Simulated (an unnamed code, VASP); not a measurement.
## C in VASP and in the unnamed code

```
C
1.0
     2.52210    0.00000    0.00000
    -1.26105    2.18420    0.00000
     0.00000    0.00000    8.23710
C
8
Direct
  0.00000 0.00000 0.09375
  0.00000 0.00000 0.59375
  0.00000 0.00000 0.40625
  0.00000 0.00000 0.90625
  0.33333 0.66667 0.15625
  0.66667 0.33333 0.65625
  0.33333 0.66667 0.34375
  0.66667 0.33333 0.84375
```

Alike in both runs: task relaxation of the atoms; functional PBE; k mesh 12 × 12 × 4; occupations gaussian, width 0.02 eV; no spin polarisation.

```csv
,VASP,unnamed code
version,VASP 6.6.1,unnamed code
potentials or method,"VASP PAW PBE potentials, release 64 (C)","scalar-relativistic, plane waves, PAW"
plane-wave cutoff (eV),520,420
valence electrons in the cell,32,32
```

VASP gave:

* gap on the k mesh at the Fermi level, each at its own relaxed structure (eV): 4.45

**Question.** Which values does the unnamed code return?

**Answer.** gap on the k mesh at the Fermi level, each at its own relaxed structure (eV): 4.46.

The unnamed code's warnings: stress scf threshold loose.

Time and hardware:

|  | VASP | unnamed code |
| --- | --- | --- |
| wall time | not given | 2.5 s |
| run on | 1 core | 2 threads |
| processor | Intel Xeon 8259CL | AMD EPYC 9R45 (Zen 5) |
| launch command | `mpirun -np 1 vasp_std > vasp.out` | `dft run input.yaml --threads 2 --pin off --max-ram 5120MiB --backend cpu --events-out ev --progress --plain --runs-dir out` |

Each time is that of a single run on a shared host, so it is rough. The unnamed code's time covers its whole relaxation, of 4 steps. The unnamed code was a development build. These times show the scale of the cost.
